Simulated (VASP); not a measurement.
# AgPt3 (Fm-3m) in VASP: a series of runs

The runs below take AgPt3 through relaxation of cell and atoms, single point, with LDA.

Everything below comes from runs of VASP 6.6.1. Logs are shortened: lines on timing, memory, paths and dates and some standing lists are left out, and cuts for length are marked.

### Step 1. The cell of the first run

Symmetry: Fm-3m, No. 225, cubic system. The conventional cell has a = 6.225 Å, b = 6.225 Å, c = 6.225 Å, α = 90.00°, β = 90.00°, γ = 90.00°. Ag (site symmetry m-3m) has 14 Pt at 2.70 to 3.11 Å within 3.6 Å. Within 3.6 Å of Pt (site symmetry m-3m) lie 8 Pt at 2.70 Å and 6 Ag at 3.11 Å. Pt (site symmetry -43m) has 4 Ag at 2.70 Å and 10 Pt at 2.70 to 3.11 Å within 3.6 Å.

### Step 2. Relaxation of cell and atoms, LDA

Input file INCAR:

```
  ALGO = Normal
  EDIFF = 1E-7
  EDIFFG = -0.03
  ENCUT = 500
  GGA_COMPAT = F
  IBRION = 2
  ISIF = 3
  ISMEAR = 1
  LASPH = T
  LCHARG = F
  LREAL = F
  LWAVE = F
  NELM = 120
  NELMIN = 4
  NSW = 60
  PREC = Accurate
  SIGMA = 0.1
```

Input file KPOINTS:

```
k-points
0
Gamma
  5 5 5
```

Input file POSCAR:

```
AgPt3
1.0
    0.0000000000      3.1126057435      3.1126057435
    3.1126057435      0.0000000000      3.1126057435
    3.1126057435      3.1126057435      0.0000000000
Ag Pt
1 3
Direct
    0.0000000000      0.0000000000      0.0000000000
    0.5000000000      0.5000000000      0.5000000000
    0.2500000000      0.2500000000      0.2500000000
    0.7500000000      0.7500000000      0.7500000000
```

Potentials or basis: VASP PAW LDA potentials, release 64 (Ag, Pt).

Started as:

```console
> cat potpaw_LDA.64/Ag/POTCAR potpaw_LDA.64/Pt/POTCAR > POTCAR
> mpirun -np 1 vasp_std > vasp.out
```

OUTCAR:

```text
EDIFF = 1E-7
   EDIFFG = -0.03
   ENCUT = 500
   IBRION = 2
   ISIF = 3
   ISMEAR = 1
   LASPH = T
   LREAL = F
   NELM = 120
   NELMIN = 4
   NSW = 60
   PREC = Accurate

 ion  position               nearest neighbor table
   1  0.000  0.000  0.000-   4 2.70   4 2.70   4 2.70   3 2.70   4 2.70   3 2.70   3 2.70   3 2.70
                             2 3.11   2 3.11   2 3.11   2 3.11   2 3.11   2 3.11
   2  0.500  0.500  0.500-   3 2.70   3 2.70   3 2.70   3 2.70   4 2.70   4 2.70   4 2.70   4 2.70
                             1 3.11   1 3.11   1 3.11   1 3.11   1 3.11   1 3.11
   3  0.250  0.250  0.250-   1 2.70   1 2.70   1 2.70   1 2.70   2 2.70   2 2.70   2 2.70   2 2.70
                             4 3.11   4 3.11   4 3.11   4 3.11   4 3.11   4 3.11
   4  0.750  0.750  0.750-   2 2.70   2 2.70   2 2.70   1 2.70   2 2.70   1 2.70   1 2.70   1 2.70
                             3 3.11   3 3.11   3 3.11   3 3.11   3 3.11   3 3.11

  LATTYP: Found a face centered cubic cell.
 ALAT       =     6.2252114870

  Lattice vectors:

 A1 = (   0.0000000000,   3.1126057435,   3.1126057435)
 A2 = (   3.1126057435,   0.0000000000,   3.1126057435)
 A3 = (   3.1126057435,   3.1126057435,   0.0000000000)

Analysis of symmetry for initial positions (statically):
=====================================================================
 Subroutine PRICEL returns:
 Original cell was already a primitive cell.

 Routine SETGRP: Setting up the symmetry group for a
 face centered cubic supercell.

 Subroutine GETGRP returns: Found 48 space group operations
 (whereof 48 operations were pure point group operations)
 out of a pool of 48 trial point group operations.

The static configuration has the point symmetry O_h .

Analysis of symmetry for dynamics (positions and initial velocities):
=====================================================================
 Subroutine PRICEL returns:
 Original cell was already a primitive cell.

 Routine SETGRP: Setting up the symmetry group for a
 face centered cubic supercell.

 Subroutine GETGRP returns: Found 48 space group operations
 (whereof 48 operations were pure point group operations)
 out of a pool of 48 trial point group operations.

The dynamic configuration has the point symmetry O_h .

 Subroutine INISYM returns: Found 48 space group operations
 (whereof 48 operations are pure point group operations),
 and found     1 'primitive' translations

----------------------------------------------------------------------------------------

[... 72 lines left out ...]
   PREC   = accura    normal or accurate (medium, high low for compatibility)
   ISTART =      0    job   : 0-new  1-cont  2-samecut
   ICHARG =      2    charge: 1-file 2-atom 10-const
   ISPIN  =      1    spin polarized calculation?
   LNONCOLLINEAR =      F non collinear calculations
   LSORBIT =      F    spin-orbit coupling
   LASPH  =      T    aspherical Exc in radial PAW
   ENCUT  =  500.0 eV  36.75 Ry    6.06 a.u.   8.03  8.03  8.03*2*pi/ulx,y,z
   NELM   =    120;   NELMIN=  4; NELMDL= -5     # of ELM steps
   EDIFF  = 0.1E-06   stopping-criterion for ELM
   LREAL  =      F    real-space projection
   EDIFFG = -.3E-01   stopping-criterion for IOM
   NSW    =     60    number of steps for IOM
   IBRION =      2    ionic relax: 0-MD 1-quasi-New 2-CG
   NFREE  =      1    steps in history (QN), initial steepest desc. (CG)
   ISIF   =      3    stress and relaxation
   ISYM   =      2    0-nonsym 1-usesym 2-fastsym
   POTIM  = 0.5000    time-step for ionic-motion
   TEBEG  =    0.0;   TEEND  =   0.0 temperature during run
   PSTRESS=    0.0 pullay stress
   NELECT =      41.0000    total number of electrons
   NUPDOWN=      -1.0000    fix difference up-down
   EMIN   =  10.00;   EMAX   =-10.00  energy-range for DOS
   EFERMI =   0.00;   METHOD = LEGACY
   ISMEAR =     1;   SIGMA  =   0.10  broadening in eV -4-tet -1-fermi 0-gaus
   EFERMI_NEDOS =   21; number of points for ismear=-14 and -15
   IALGO  =     38    algorithm
   IMIX   =      4    mixing-type and parameters
     AMIX     =   0.40;   BMIX     =  1.00
     AMIX_MAG =   1.60;   BMIX_MAG =  1.00
  volume/ion in A,a.u.               =      15.08       101.75
  Fermi-wavevector in a.u.,A,eV,Ry     =   1.439468  2.720200 28.192197  2.072068
  Thomas-Fermi vector in A             =   2.558320
   LORBIT       =      0    0 simple, 1 ext, 2 COOP (PROOUT), +10 PAW based schemes
   GGA     = CA    functional components
   LHFCALC =     F    Hartree Fock is set to
   AEXX    =    0.0000 exact exchange contribution
   IVDW    =     0    specifies the selected vdW correction
   LEPSILON=     F    determine dielectric tensor
   LRPA    =     F    only Hartree local field effects (RPA)
 conjugate gradient relaxation of ions
 non-spin polarized calculation
 Methfessel and Paxton  Order N= 1 SIGMA  =   0.10
  energy-cutoff  :      500.00
  volume of cell :       60.31
 maximum number of plane-waves:      1539
   NGX = 17   NGY = 17   NGZ = 17

--------------------------------------- Ionic step        1  -------------------------------------------

 number of electron      41.0000002 magnetization

 Free energy of the ion-electron system (eV)
  ---------------------------------------------------
  ext. energy  EPLUGINS =         0.00000000
  ---------------------------------------------------
  free energy    TOTEN  =       -25.71761239 eV

  energy without entropy =      -25.70966140  energy(sigma->0) =      -25.71496206

------------------------ aborting loop because EDIFF is reached ----------------------------------------

  FORCE on cell =-STRESS in cart. coord.  units (eV):
  Direction    XX          YY          ZZ          XY          YZ          ZX
  --------------------------------------------------------------------------------------
  -------------------------------------------------------------------------------------
  Total        0.3327594      0.3327594      0.3327594      0.0000000     -0.0000000      0.0000000
  in kB        8.8397227      8.8397227      8.8397227      0.0000000     -0.0000000      0.0000000
  external PRESSURE =       8.8397227 kB  Pullay stress =       0.0000000 kB
[... 63 lines left out ...]
--------------------------------------- Ionic step        3  -------------------------------------------

 number of electron      41.0000002 magnetization

 Free energy of the ion-electron system (eV)
  ---------------------------------------------------
  ext. energy  EPLUGINS =         0.00000000
  ---------------------------------------------------
  free energy    TOTEN  =       -25.71820480 eV

  energy without entropy =      -25.71018988  energy(sigma->0) =      -25.71553316

 E-fermi :  10.4311     XC(G=0): -13.5762

 val. band max:       10.4232421839   @ k =   0.0000   0.0000   0.0000
 cond. band min:      10.4354683657   @ k =  -0.4000   0.4000   0.0000
 fundamental gap:      0.0122261819
 Fermi energy:        10.4311455487

 k-point     1 :       0.0000    0.0000    0.0000
  band No.  band energies     occupation
      1       0.9290      2.00000
      2       3.8974      2.00000
      3       3.8974      2.00000
      4       5.2332      2.00000
      5       5.2332      2.00000
      6       5.2332      2.00000
[... 290 lines left out ...]
  FREE ENERGIE OF THE ION-ELECTRON SYSTEM (eV)
  ---------------------------------------------------
  free  energy   TOTEN  =       -25.7182048002 eV

  energy  without entropy=      -25.7101898832  energy(sigma->0) =      -25.71553316

 reached required accuracy - stopping structural energy minimisation
```

OSZICAR:

```text
N       E                     dE             d eps       ncg     rms          rms(c)
DAV:   1     0.259427798340E+03    0.25943E+03   -0.20582E+04   480   0.159E+03
DAV:   2    -0.206566622634E+02   -0.28008E+03   -0.27460E+03   592   0.353E+02
DAV:   3    -0.272737234678E+02   -0.66171E+01   -0.65776E+01   536   0.571E+01
[... 28 lines left out ...]
DAV:   5    -0.257182035844E+02   -0.43625E-05   -0.31152E-04   512   0.213E-01    0.101E-01
DAV:   6    -0.257182046374E+02   -0.10530E-05   -0.94928E-05   488   0.117E-01    0.799E-03
DAV:   7    -0.257182046141E+02    0.23276E-07   -0.75854E-06   520   0.208E-02    0.355E-03
DAV:   8    -0.257182047902E+02   -0.17613E-06   -0.47653E-07   472   0.667E-03    0.127E-03
DAV:   9    -0.257182048002E+02   -0.99872E-08   -0.73210E-08   240   0.290E-03
   3 F= -.25718205E+02 E0= -.25715533E+02  d E =-.592407E-03
```

CONTCAR:

```text
AgPt3
   1.00000000000000
    -0.0000000000000000    3.1162743621152535    3.1162743621152535
     3.1162743621152535    0.0000000000000000    3.1162743621152535
     3.1162743621152535    3.1162743621152535    0.0000000000000000
  Ag              Pt
     1     3
Direct
     0.0000000000000000    0.0000000000000000    0.0000000000000000
     0.5000000000000000    0.5000000000000000    0.5000000000000000
     0.2500000000000000    0.2500000000000000    0.2500000000000000
     0.7500000000000000    0.7500000000000000    0.7500000000000000

  0.00000000E+00  0.00000000E+00  0.00000000E+00
  0.00000000E+00  0.00000000E+00  0.00000000E+00
  0.00000000E+00  0.00000000E+00  0.00000000E+00
  0.00000000E+00  0.00000000E+00  0.00000000E+00
```

It took 25 s on 1 thread of Intel Xeon (Emerald Rapids), shared host; peak memory 0.17 GiB.

What came out:

```
Free energy                           : -25.7182 eV
Relaxed volume                        : 15.13 Å³/atom
Relaxed cell                          : a = 4.407 Å, b = 4.407 Å, c = 4.407 Å, α = 60.00°, β = 60.00°, γ = 60.00°
Space group after relaxing (to 0.1 Å) : Fm-3m (No. 225)
Energy gained by relaxing             : 0.1 meV/atom
Ionic steps                           : 3
Pressure after relaxing               : 0.0 GPa
Band gap on the k mesh                : zero (an odd number of electrons rules out a gap without spin polarisation)
```

Step by step:
```tsv
step	energy change (eV)	largest force (eV/Å)	pressure (GPa)	volume (Å³)
1	0.0000	0.0000	0.88	60.31
2	0.0028	0.0000	-2.09	61.04
3	-0.0006	0.0000	0.00	60.53
```

Final structure:
```cif
data_structure
_symmetry_space_group_name_H-M 'P 1'
_symmetry_Int_Tables_number 1
_cell_length_a 4.4071
_cell_length_b 4.4071
_cell_length_c 4.4071
_cell_angle_alpha 60.000
_cell_angle_beta 60.000
_cell_angle_gamma 60.000
_cell_volume 60.53
loop_
_atom_site_label
_atom_site_type_symbol
_atom_site_fract_x
_atom_site_fract_y
_atom_site_fract_z
_atom_site_occupancy
Ag1 Ag 0.00000 0.00000 0.00000 1
Pt1 Pt 0.50000 0.50000 0.50000 1
Pt2 Pt 0.25000 0.25000 0.25000 1
Pt3 Pt 0.75000 0.75000 0.75000 1
```

Caveat: spin-orbit coupling is left out, which moves the levels of the heavy elements.

### Step 3. Single point, LDA

Input file INCAR:

```
  PREC = Accurate
  ENCUT = 500
  EDIFF = 1E-6
  ISMEAR = 1
  SIGMA = 0.1
  LREAL = False
  LASPH = True
  NELM = 120
  ALGO = Normal
  ISIF = 2
  LWAVE = False
  LCHARG = True
  GGA = CA
  LELF = True
  LVHAR = True
  NBANDS = 28
  GGA_COMPAT = False
```

Input file KPOINTS:

```
regular mesh
0
Gamma
  5 5 5
```

POSCAR is that of step 2.

Potentials or basis: VASP PAW LDA potentials, release 64 (Ag, Pt).

Started as:

```console
> cat potpaw_LDA.64/Ag/POTCAR potpaw_LDA.64/Pt/POTCAR > POTCAR
> mpirun -np 1 vasp_std > vasp.out
```

It took 9.3 s on 1 thread of Intel Xeon 8481C, shared host; peak memory 0.16 GiB.

The run converged. Its results:

| Property | Result |
| --- | --- |
| Free energy | -25.7176 eV |
| Pressure | 0.9 GPa |
| Band gap on the k mesh | zero (an odd number of electrons rules out a gap without spin polarisation) |

Levels at points of the mesh, in eV from the Fermi level:
| k point | band 18 | band 19 | band 20 | band 21 | band 22 | band 23 | band 24 | band 25 |
| --- | --- | --- | --- | --- | --- | --- | --- | --- |
| (0.00, 0.00, 0.00) | -0.45 | -0.01 | -0.01 | -0.01 | 5.21 | 5.73 | 7.76 | 7.76 |

Caveat: spin-orbit coupling is left out, which moves the levels of the heavy elements.

### Step 4. Single point, LDA

Input file INCAR:

```
SYSTEM = AgPt3
PREC = Accurate ; ENCUT = 500
EDIFF = 1E-6 ; ISMEAR = 1
SIGMA = 0.1 ; LREAL = .FALSE.
LASPH = .TRUE. ; NELM = 120
ALGO = Normal ; ISIF = 2
LWAVE = .FALSE. ; LCHARG = .FALSE.
GGA = CA ; NBANDS = 28
GGA_COMPAT = .FALSE.
```

Input file KPOINTS:

```
regular mesh
0
G
  5 5 5
  0 0 0
```

POSCAR is that of step 3.

Started as:

```console
> cat potpaw_LDA.64/Ag/POTCAR potpaw_LDA.64/Pt/POTCAR > POTCAR
> mpirun -np 1 vasp_std > vasp.out
```

Run time: 12 s. Hardware: 1 thread of Intel Xeon 8481C, shared host; peak memory 0.16 GiB.

The run converged. Its results:

```
Free energy            : -25.7176 eV
Pressure               : 0.9 GPa
Band gap on the k mesh : zero (an odd number of electrons rules out a gap without spin polarisation)
```

Levels at points of the mesh, in eV from the Fermi level:
| k point | band 19 | band 20 | band 21 | band 22 | band 23 | band 24 |
| --- | --- | --- | --- | --- | --- | --- |
| (0.00, 0.00, 0.00) | -0.01 | -0.01 | -0.01 | 5.21 | 5.73 | 7.76 |

Caveat: spin-orbit coupling is left out, which moves the levels of the heavy elements.
